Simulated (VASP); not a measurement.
Wanted: the native input for a VASP 6.6.1 run.

```yaml
Task: single point
Functional: PBEsol
Potentials_or_basis: VASP PAW PBE potentials, release 64 (Mn_pv)
Cutoff: 520 eV
k_mesh: 17 × 17 × 9
Occupations: fermi-dirac, width 0.1 eV
Spin: no spin polarisation
Dipole_correction: no
Further_INCAR_settings: ALGO = Normal; EDIFF = 1e-07; NBANDS = 20
```

The structure of Mn lies in POSCAR:

```
Mn
1.0
    2.4203502978      0.0000000000      0.0000000000
   -1.2101751489      2.0960848440      0.0000000000
    0.0000000000      0.0000000000      3.9098768878
Mn
2
Direct
    0.3333333333      0.6666666667      0.2500000000
    0.6666666667      0.3333333333      0.7500000000
```

This isn't the form of Mn at room conditions, which is a 58-atom cubic cell.

One way to write it, as run:

INCAR

```
PREC     = Accurate       # precision mode
ENCUT    = 520            # plane-wave cutoff, eV
EDIFF    = 1E-7           # SCF threshold, eV
ISMEAR   = -1             # smearing method
SIGMA    = 0.1            # smearing width, eV
LREAL    = F              # projectors in reciprocal space
LASPH    = T              # aspherical terms in the spheres
NELM     = 60             # most SCF steps
ALGO     = Normal         # electronic algorithm
ISIF     = 2              # what is computed and relaxed
LWAVE    = F              # write WAVECAR
LCHARG   = T              # write CHGCAR
GGA      = PS             # functional
LELF     = T              # ELF
LVHAR    = T            
NBANDS   = 20             # bands
```

KPOINTS

```
regular mesh
0
Gamma
  17 17 9
```

Potentials or basis: VASP PAW PBE potentials, release 64 (Mn_pv).

Launch:

```bash
$ cat potpaw_PBE.64/Mn_pv/POTCAR > POTCAR
$ mpirun -np 1 vasp_std > vasp.out
```

Results of the run:

The pressure is 13.7 GPa and the band gap on the k mesh is zero (bands 13 and 14 overlap by 2.20 eV).

Caveat: the cell stands under pressure; the PAW data sets were made with another functional, which shifts forces and pressure a little; the run has no spin polarisation.

Run time: 92 s on 1 thread of Intel Xeon 8259CL, with other jobs on the host, peak memory 0.17 GiB.
